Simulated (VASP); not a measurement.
Crystal: InSe2.

```xyz
6
Lattice="3.9271 -0.0518 0.0415 -0.0518 3.8602 0.0139 0.1026 0.0342 9.6935" Properties=species:S:1:pos:R:3 pbc="T T T"
In    0.1278    1.9686    6.8554
In    2.0075    0.0990    2.7639
Se   -0.0125    2.0241    3.6602
Se    1.9557    0.2081    6.1214
Se   -0.0822   -0.1396    0.0404
Se    1.9338    1.7674   -0.1161
```

Program: VASP 6.6.1. Alike in all runs: task single point; level PBE; potentials or basis VASP PAW PBE potentials, release 64 (In_d, Se); no spin polarisation; cell as given; cutoff (eV) 520; smearing gaussian 0.1 eV.

Task: Order these runs on this cell by their pressure, lowest first.
A. k mesh 2 × 2 × 1
B. k mesh 1 × 1 × 1
C. k mesh 6 × 6 × 2

Result: C (0.0 GPa), A (2.2 GPa), B (16.1 GPa).

Caveats: some runs use coarse meshes.

Time and hardware: 3 timed runs behind this (PBE single point; inputs of 6 atoms) took 9.4 to 92 s of wall time each, on one MPI rank of Intel Xeon 6975P-C (Granite Rapids). The hosts were shared with other jobs, which can slow a run.
